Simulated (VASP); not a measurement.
# Fe in VASP: a series of runs

Runs on Fe. Level: RPBE. Tasks: single point.

Everything below comes from runs of VASP 6.6.1. Logs are shortened: lines on timing, memory, paths and dates and some standing lists are left out, and cuts for length are marked.

### 1 The cell of the first run

The typed cell holds 2 atoms: a = 2.616 Å, b = 2.616 Å, c = 4.492 Å, α = 97.54°, β = 97.54°, γ = 123.30°.

### 2 Single point, RPBE, collinear spin, ferromagnetic start (12.35 Å³/atom)

File INCAR:

```
ALGO = Normal ; EDIFF = 1E-6
ENCUT = 520 ; GGA = RP
ISIF = 2 ; ISMEAR = -1
ISPIN = 2 ; LASPH = True
LCHARG = False ; LMAXMIX = 4
LORBIT = 11 ; LREAL = False
LWAVE = False ; MAGMOM = 2.635 2.635
NBANDS = 19 ; NELM = 150
PREC = Accurate ; SIGMA = 0.05
```

File KPOINTS:

```
k-points
0
Gamma
  17 17 8
```

File POSCAR:

```
Fe
1.0
   -1.6279035475      1.6280562755      1.2423689455
    1.6280562755     -1.6279035475      1.2423689455
    3.0525904719      3.0525904719     -1.2420892239
Fe
2
Direct
    0.0000173639      0.9999826361      1.0000000000
    0.7499826361      0.2500173639      0.5000000000
```

Potentials or basis: VASP PAW PBE potentials, release 64 (Fe).

On the command line:

```console
cat potpaw_PBE.64/Fe/POTCAR > POTCAR
mpirun -np 1 vasp_std > vasp.out
```

OUTCAR:

```text
EDIFF = 1E-6
   ENCUT = 520
   GGA = RP
   ISIF = 2
   ISMEAR = -1
   ISPIN = 2
   LASPH = True
   LORBIT = 11
   LREAL = False
   NELM = 150
   PREC = Accurate

 ion  position               nearest neighbor table
   1  0.000  1.000  0.000-   2 2.52   2 2.52   2 2.52   2 2.52   2 3.08   2 3.08   2 3.08   2 3.08

   2  0.750  0.250  0.500-   1 2.52   1 2.52   1 2.52   1 2.52   1 3.08   1 3.08   1 3.08   1 3.08

  LATTYP: Found a base centered monoclinic cell.
 ALAT       =     2.4847379004
 B/A-ratio  =     1.8531622750
 C/A-ratio  =     1.8078965268
 COS(beta)  =    -0.2764186918

  Lattice vectors:

 A1 = (  -1.6279035475,   1.6280562755,   1.2423689455)
 A2 = (   1.6280562755,  -1.6279035475,   1.2423689455)
 A3 = (   3.0525904719,   3.0525904719,  -1.2420892239)

Analysis of symmetry for initial positions (statically):
=====================================================================
 Subroutine PRICEL returns:
 Original cell was already a primitive cell.

 Routine SETGRP: Setting up the symmetry group for a
 base centered monoclinic supercell.

 Subroutine GETGRP returns: Found  4 space group operations
 (whereof  2 operations were pure point group operations)
 out of a pool of  4 trial point group operations.

The static configuration has the point symmetry C_2 .
 The point group associated with its full space group is C_2h.

Analysis of symmetry for dynamics (positions and initial velocities):
=====================================================================
 Subroutine PRICEL returns:
 Original cell was already a primitive cell.

 Routine SETGRP: Setting up the symmetry group for a
 base centered monoclinic supercell.

 Subroutine GETGRP returns: Found  4 space group operations
 (whereof  2 operations were pure point group operations)
 out of a pool of  4 trial point group operations.

The dynamic configuration has the point symmetry C_2 .
 The point group associated with its full space group is C_2h.

Analysis of structural, dynamic, and magnetic symmetry:
=====================================================================
 Subroutine PRICEL returns:
 Original cell was already a primitive cell.

 Routine SETGRP: Setting up the symmetry group for a
 base centered monoclinic supercell.

 Subroutine GETGRP returns: Found  4 space group operations
 (whereof  2 operations were pure point group operations)
 out of a pool of  4 trial point group operations.

The overall configuration has the point symmetry C_2 .
 The point group associated with its full space group is C_2h.

 Subroutine INISYM returns: Found  4 space group operations
 (whereof  2 operations are pure point group operations),
 and found     1 'primitive' translations

----------------------------------------------------------------------------------------

                                     Primitive cell

  volume of cell :      24.6967

  direct lattice vectors                    reciprocal lattice vectors
    -1.627903548  1.628056276  1.242368945    -0.071687381  0.235441716  0.402446871
     1.628056276 -1.627903548  1.242368945     0.235441716 -0.071687381  0.402446871
     3.052590472  3.052590472 -1.242089224     0.163791213  0.163791213 -0.000020135

  length of vectors
     2.616126486  2.616126486  4.492149020     0.471736543  0.471736543  0.231635755

  position of ions in fractional coordinates (direct lattice)
     0.000017364  0.999982636  0.000000000
     0.749982636  0.250017364  0.500000000

  ion indices of the primitive-cell ions
   primitive index   ion index
                 1           1
                 2           2

----------------------------------------------------------------------------------------

 KPOINTS: k-points

Automatic generation of k-mesh.
 Grid dimensions read from file:
 generate k-points for:   17   17    8

 Generating k-lattice:

  Cartesian coordinates                     Fractional coordinates (reciprocal lattice)
    -0.004216905  0.013849513  0.023673345     0.058823529 -0.000000000  0.000000000
     0.013849513 -0.004216905  0.023673345    -0.000000000  0.058823529  0.000000000
     0.020473902  0.020473902 -0.000002517     0.000000000  0.000000000  0.125000000

  Length of vectors
     0.027749208  0.027749208  0.028954469

  Shift w.r.t. Gamma in fractional coordinates (k-lattice)
     0.000000000  0.000000000  0.000000000

 Subroutine IBZKPT returns following result:
 ===========================================

 Found    621 irreducible k-points:

 Following reciprocal coordinates:
            Coordinates               Weight
  0.000000  0.000000  0.000000      1.000000
  0.058824 -0.000000  0.000000      4.000000
  0.117647  0.000000 -0.000000      4.000000
  0.176471  0.000000  0.000000      4.000000
  0.235294  0.000000 -0.000000      4.000000
  0.294118  0.000000  0.000000      4.000000
[... 16 lines left out ...]
 -0.176471  0.058824  0.000000      4.000000
 -0.117647  0.058824  0.000000      4.000000
 [... further k-points ...]
   k-points           NKPTS =    621   k-points in BZ     NKDIM =    621   number of bands    NBANDS=     19
   number of dos      NEDOS =    301   number of ions     NIONS =      2
   total plane-waves  NPLWV =  14400
   dimension x,y,z NGX =    20 NGY =   20 NGZ =   36
   dimension x,y,z NGXF=    40 NGYF=   40 NGZF=   72
   ions per type =               2
   NGX,Y,Z   is equivalent  to a cutoff of  12.71, 12.71, 13.32 a.u.
   NGXF,Y,Z  is equivalent  to a cutoff of  25.42, 25.42, 26.65 a.u.
 SYSTEM =  unknown system
   PREC   = accura    normal or accurate (medium, high low for compatibility)
   ISTART =      0    job   : 0-new  1-cont  2-samecut
   ICHARG =      2    charge: 1-file 2-atom 10-const
   ISPIN  =      2    spin polarized calculation?
   LNONCOLLINEAR =      F non collinear calculations
   LSORBIT =      F    spin-orbit coupling
   LASPH  =      T    aspherical Exc in radial PAW
   ENCUT  =  520.0 eV  38.22 Ry    6.18 a.u.   4.86  4.86  8.35*2*pi/ulx,y,z
   NELM   =    150;   NELMIN=  2; NELMDL= -5     # of ELM steps
   EDIFF  = 0.1E-05   stopping-criterion for ELM
   LREAL  =      F    real-space projection
   EDIFFG = 0.1E-04   stopping-criterion for IOM
   NSW    =      0    number of steps for IOM
   IBRION =     -1    ionic relax: 0-MD 1-quasi-New 2-CG
   NFREE  =      0    steps in history (QN), initial steepest desc. (CG)
   ISIF   =      2    stress and relaxation
   ISYM   =      2    0-nonsym 1-usesym 2-fastsym
   POTIM  = 0.5000    time-step for ionic-motion
   TEBEG  =    0.0;   TEEND  =   0.0 temperature during run
   PSTRESS=    0.0 pullay stress
   NELECT =      16.0000    total number of electrons
   NUPDOWN=      -1.0000    fix difference up-down
   EMIN   =  10.00;   EMAX   =-10.00  energy-range for DOS
   EFERMI =   0.00;   METHOD = LEGACY
   ISMEAR =    -1;   SIGMA  =   0.05  broadening in eV -4-tet -1-fermi 0-gaus
   EFERMI_NEDOS =   21; number of points for ismear=-14 and -15
   IALGO  =     38    algorithm
   IMIX   =      4    mixing-type and parameters
     AMIX     =   0.40;   BMIX     =  1.00
     AMIX_MAG =   1.60;   BMIX_MAG =  1.00
  volume/ion in A,a.u.               =      12.35        83.33
  Fermi-wavevector in a.u.,A,eV,Ry     =   1.416561  2.676911 27.302047  2.006644
  Thomas-Fermi vector in A             =   2.537882
   LORBIT       =     11    0 simple, 1 ext, 2 COOP (PROOUT), +10 PAW based schemes
   GGA     = RP    functional components
   LHFCALC =     F    Hartree Fock is set to
   AEXX    =    0.0000 exact exchange contribution
   IVDW    =     0    specifies the selected vdW correction
   LEPSILON=     F    determine dielectric tensor
   LRPA    =     F    only Hartree local field effects (RPA)
 spin polarized calculation
  energy-cutoff  :      520.00
  volume of cell :       24.70
 maximum number of plane-waves:       686
   NGX =  9   NGY =  9   NGZ = 17

 number of electron      16.0000001 magnetization       5.1662778

 Free energy of the ion-electron system (eV)
  ---------------------------------------------------
  ext. energy  EPLUGINS =         0.00000000
  ---------------------------------------------------
  free energy    TOTEN  =       -15.33967927 eV

  energy without entropy =      -15.32834149  energy(sigma->0) =      -15.33401038

 E-fermi :   5.3281     XC(G=0): -12.5370

 val. band max:        5.3271956708   @ k =   0.4118   0.1765   0.5000
 cond. band min:       5.3303040240   @ k =   0.3529   0.1765  -0.0000
 fundamental gap:      0.0031083532
 Fermi energy:         5.3281086845

 spin component 1

 k-point     1 :       0.0000    0.0000    0.0000
  band No.  band energies     occupation
      1      -2.7976      1.00000
      2       0.6642      1.00000
      3       2.5393      1.00000
      4       2.6814      1.00000
      5       3.2407      1.00000
      6       3.3000      1.00000
[... 11 lines left out ...]
     18      30.2617      0.00000
     19      31.4588      0.00000

 k-point     2 :       0.0588   -0.0000    0.0000
  band No.  band energies     occupation
      1      -2.6704      1.00000
      2       0.7394      1.00000
      3       2.5728      1.00000
      4       2.7252      1.00000
      5       3.2447      1.00000
      6       3.2930      1.00000
[... 11 lines left out ...]
     18      29.3325      0.00000
     19      30.4430      0.00000

 k-point     3 :       0.1176    0.0000   -0.0000
  band No.  band energies     occupation
      1      -2.2966      1.00000
      2       0.9463      1.00000
      3       2.6208      1.00000
      4       2.8187      1.00000
      5       2.9897      1.00000
      6       3.1938      1.00000
[... 11 lines left out ...]
     18      28.4019      0.00000
     19      29.0915      0.00000

 k-point     4 :       0.1765    0.0000    0.0000
  band No.  band energies     occupation
      1      -1.7024      1.00000
      2       1.2193      1.00000
      3       2.3113      1.00000
      4       2.7097      1.00000
      5       2.9326      1.00000
      6       3.0664      1.00000
[... 407 lines left out ...]
     18      28.4534      0.00000
     19      29.4098      0.00000

 k-point    23 :      -0.1765    0.0588    0.0000
  band No.  band energies     occupation
      1      -1.9887      1.00000
      2       1.1304      1.00000
      3       2.4668      1.00000
      4       2.6410      1.00000
      5       2.9498      1.00000
      6       3.0706      1.00000
[... 11 lines left out ...]
     18      29.5834      0.00000
     19      29.8126      0.00000

 k-point    24 :      -0.1176    0.0588    0.0000
  band No.  band energies     occupation
      1      -2.4577      1.00000
      2       0.8823      1.00000
      3       2.5376      1.00000
      4       2.6248      1.00000
      5       3.1896      1.00000
      6       3.2471      1.00000
[... 11 lines left out ...]
     18      29.8985      0.00000
     19      30.2501      0.00000

 [... further k-points ...]

 spin component 2

 k-point     1 :       0.0000    0.0000    0.0000
  band No.  band energies     occupation
      1      -2.6428      1.00000
      2       1.9942      1.00000
      3       4.6840      1.00000
      4       5.0164      0.99804
      5       5.0307      0.99740
      6       5.8255      0.00005
[... 11 lines left out ...]
     18      30.7645      0.00000
     19      31.5019      0.00000

 k-point     2 :       0.0588   -0.0000    0.0000
  band No.  band energies     occupation
      1      -2.5153      1.00000
      2       2.0785      1.00000
      3       4.7154      1.00000
      4       4.8555      0.99992
      5       5.0615      0.99519
      6       5.8389      0.00004
[... 11 lines left out ...]
     18      29.7282      0.00000
     19      30.9263      0.00000

 k-point     3 :       0.1176    0.0000   -0.0000
  band No.  band energies     occupation
      1      -2.1387      1.00000
      2       2.3150      1.00000
      3       4.4334      1.00000
      4       4.8627      0.99991
      5       5.1503      0.97223
      6       5.7194      0.00040
[... 11 lines left out ...]
     18      28.6447      0.00000
     19      29.4808      0.00000

 k-point     4 :       0.1765    0.0000    0.0000
  band No.  band energies     occupation
      1      -1.5321      1.00000
      2       2.6454      1.00000
      3       4.0409      1.00000
      4       4.9440      0.99954
      5       5.2262      0.88485
      6       5.4624      0.06380
[... 407 lines left out ...]
     18      28.7896      0.00000
     19      29.9646      0.00000

 k-point    23 :      -0.1765    0.0588    0.0000
  band No.  band energies     occupation
      1      -1.8258      1.00000
      2       2.5360      1.00000
      3       4.2064      1.00000
      4       4.8355      0.99995
      5       4.9333      0.99963
      6       5.6291      0.00242
[... 11 lines left out ...]
     18      29.7495      0.00000
     19      30.3540      0.00000

 k-point    24 :      -0.1176    0.0588    0.0000
  band No.  band energies     occupation
      1      -2.3010      1.00000
      2       2.2419      1.00000
      3       4.5762      1.00000
      4       4.7597      0.99999
      5       4.9317      0.99964
      6       5.7981      0.00008
[... 11 lines left out ...]
     18      30.0788      0.00000
     19      30.5191      0.00000

 [... further k-points ...]
[... 5 lines left out ...]
  --------------------------------------------------------------------------------------
  -------------------------------------------------------------------------------------
  Total        0.0417148      0.0417148      0.0133654     -0.0512242      0.0009004      0.0008998
  in kB        2.7062097      2.7062097      0.8670708     -3.3231241      0.0584133      0.0583732
  external PRESSURE =       2.0931634 kB  Pullay stress =       0.0000000 kB

 VOLUME and BASIS-vectors are now :
 -----------------------------------------------------------------------------
  energy-cutoff  :      520.00
  volume of cell :       24.70
      direct lattice vectors                 reciprocal lattice vectors
    -1.627903548  1.628056276  1.242368945    -0.071687381  0.235441716  0.402446871
     1.628056276 -1.627903548  1.242368945     0.235441716 -0.071687381  0.402446871
     3.052590472  3.052590472 -1.242089224     0.163791213  0.163791213 -0.000020135

 POSITION                                       TOTAL-FORCE (eV/Angst)
 -----------------------------------------------------------------------------------
      1.62800     -1.62785      1.24237         0.000217     -0.000217     -0.000000
      0.71244      2.34031      0.62132        -0.000217      0.000217      0.000000
 -----------------------------------------------------------------------------------
    total drift:                                0.000000      0.000000     -0.000000

  FREE ENERGIE OF THE ION-ELECTRON SYSTEM (eV)
  ---------------------------------------------------
  free  energy   TOTEN  =       -15.3396792663 eV

  energy  without entropy=      -15.3283414928  energy(sigma->0) =      -15.33401038

 total charge

# of ion       s       p       d       tot
------------------------------------------
    1        0.461   0.477   6.178   7.116
    2        0.461   0.477   6.178   7.116
--------------------------------------------------
tot          0.922   0.955  12.355  14.232

 magnetization (x)

# of ion       s       p       d       tot
------------------------------------------
    1       -0.016  -0.058   2.668   2.594
    2       -0.016  -0.058   2.668   2.594
--------------------------------------------------
tot         -0.032  -0.116   5.337   5.188
```

Run time: 7.4 min. Hardware: 1 thread of Intel Xeon 8259CL, shared host; peak memory 0.48 GiB.

What came out:

| Item | Value |
| --- | --- |
| Free energy | -15.3397 eV |
| Pressure | 0.2 GPa |
| Net moment | 5.17 μB per cell |
| Site moments | Fe +2.59 μB |
| Valence electrons inside the program's atomic spheres | Fe 7.12 |

Stress tensor (GPa, compression positive):
```
 0.27 -0.33  0.01
-0.33  0.27  0.01
 0.01  0.01  0.09
```

Levels at points of the mesh, in eV from the Fermi level:
Spin up:
| k point | band 8 | band 9 | band 10 | band 11 | band 12 | band 13 | band 14 | band 15 |
| --- | --- | --- | --- | --- | --- | --- | --- | --- |
| (0.00, 0.00, 0.00) | -1.95 | -1.30 | -1.27 | -0.59 | -0.32 | 5.50 | 19.49 | 22.49 |
| (0.00, 0.00, 0.50) | -1.78 | -1.74 | -1.74 | -0.81 | -0.81 | 13.06 | 13.06 | 21.26 |
Spin down:
```tsv
k point	band 1	band 2	band 3	band 4	band 5	band 6	band 7	band 8	band 9	band 10
(0.00, 0.00, 0.00)	-7.97	-3.33	-0.64	-0.31	-0.30	0.50	0.71	0.75	0.75	1.95
(0.00, 0.00, 0.50)	-5.92	-5.92	-0.97	-0.97	-0.06	-0.06	0.93	0.93	1.14	1.14
```

Caveat: the PAW data sets were made with another functional, which shifts forces and pressure a little.

### 3 Single point, RPBE, collinear spin, ferromagnetic start (13.34 Å³/atom)

This run uses another cell than the first one, of 13.34 Å³/atom.

File INCAR:

```
PREC = Accurate ; ENCUT = 520
EDIFF = 1E-6 ; ISMEAR = -1
SIGMA = 0.05 ; LREAL = F
LASPH = T ; NELM = 150
ALGO = Normal ; ISIF = 2
LWAVE = F ; LCHARG = F
ISPIN = 2 ; MAGMOM = 2.635 2.635
LORBIT = 11 ; LMAXMIX = 4
GGA = RP ; NBANDS = 19
```

File KPOINTS:

```
Automatic mesh
0
Gamma
  17 17 8
```

File POSCAR:

```
Fe
1.0
   -1.6702055459      1.6703622426      1.2746526082
    1.6703622426     -1.6702055459      1.2746526082
    3.1319137692      3.1319137692     -1.2743656179
Fe
2
Direct
    0.0000173639      0.9999826361      1.0000000000
    0.7499826361      0.2500173639      0.5000000000
```

Potentials or basis: VASP PAW PBE potentials, release 64 (Fe).

On the command line:

```console
cat potpaw_PBE.64/Fe/POTCAR > POTCAR
mpirun -np 1 vasp_std > vasp.out
```

It took 6.6 min on 1 thread of Intel Xeon 8259CL, shared host; peak memory 0.51 GiB.

It converged, with:

* Free energy: -15.2775 eV
* Pressure: -9.6 GPa
* Net moment: 5.32 μB per cell
* Site moments: Fe +2.69 μB
* Valence electrons inside the program's atomic spheres: Fe 6.99

Stress tensor (GPa, compression positive):
```
-9.74  0.30 -0.02
 0.30 -9.74 -0.02
-0.02 -0.02 -9.38
```

Levels at points of the mesh, in eV from the Fermi level:
Spin up:
| k point | band 9 | band 10 | band 11 | band 12 | band 13 | band 14 |
| --- | --- | --- | --- | --- | --- | --- |
| (0.00, 0.00, 0.00) | -1.45 | -1.43 | -0.82 | -0.30 | 4.83 | 18.62 |
| (0.00, 0.00, 0.50) | -1.82 | -1.82 | -1.02 | -1.02 | 12.23 | 12.23 |
Spin down:
| k point | band 3 | band 4 | band 5 | band 6 | band 7 | band 8 |
| --- | --- | --- | --- | --- | --- | --- |
| (0.00, 0.00, 0.00) | -0.52 | -0.33 | -0.20 | 0.53 | 0.73 | 0.76 |
| (0.00, 0.00, 0.50) | -0.82 | -0.82 | 0.03 | 0.03 | 0.92 | 0.92 |

Caveat: the cell stands under tension; the PAW data sets were made with another functional, which shifts forces and pressure a little.

(Part 1 of 2 ends here.)
